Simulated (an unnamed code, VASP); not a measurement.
AlN in VASP and in the unnamed code

```
Al N
1.0
    -1.56512   -2.71087    5.01798
     1.56512   -2.71087    0.00000
     7.82560    1.08435    6.52337
Al N
8 8
Direct
  0.63853 0.96970 0.09812
  0.66353 0.24470 0.84812
  0.31353 0.39470 0.34812
  0.98853 0.81970 0.59812
  0.86770 0.15720 0.30645
  0.19270 0.73220 0.05645
  0.54270 0.58220 0.55645
  0.21770 0.00720 0.80645
  0.89607 0.75031 0.19350
  0.92107 0.02531 0.94350
  0.57107 0.17531 0.44350
  0.24607 0.60031 0.69350
  0.12524 0.93781 0.40183
  0.45024 0.51281 0.15183
  0.80024 0.36281 0.65183
  0.47524 0.78781 0.90183
```

Alike in both runs: task single point; functional PBE; k mesh 4 × 8 × 3; occupations gaussian, width 0.05 eV; no spin polarisation.

|  | VASP | unnamed code |
| --- | --- | --- |
| version | VASP 6.6.1 | unnamed code |
| potentials or method | VASP PAW PBE potentials, release 64 (Al, N) | scalar-relativistic, plane waves, PAW |
| plane-wave cutoff (eV) | 520 | 420 |
| valence electrons in the cell | 64 | 64 |

|  | VASP | unnamed code | unnamed code less VASP |
| --- | --- | --- | --- |
| gap on the k mesh at the Fermi level (eV) | 0.57 | 0.57 | -0.002 |
| least direct gap on the mesh (eV) | 0.66 | 0.66 | -0.002 |
| pressure (GPa) | 2.3 | 2.5 | +0.25 |
| traceless stress, the component that is largest in VASP (GPa) | 14.03 | 14.02 | -0.010 |
| rms of the force components (eV/Å) | 0.957 | 0.957 | 0.0000 |

Atom by atom the forces differ by 0.005 eV/Å (rms over components).

How long it took:

- unnamed code: 8 s of wall time on 2 threads of an Intel Xeon Platinum 8581C (Emerald Rapids), started by `dft run input.yaml --threads 2 --pin off --max-ram 5120MiB --backend cpu --events-out ev --progress --plain --runs-dir out`.

Each run was timed once on a shared host, so it is rough. A time includes anything else that the run computed. The unnamed code was a development build. These times show the scale of the cost.
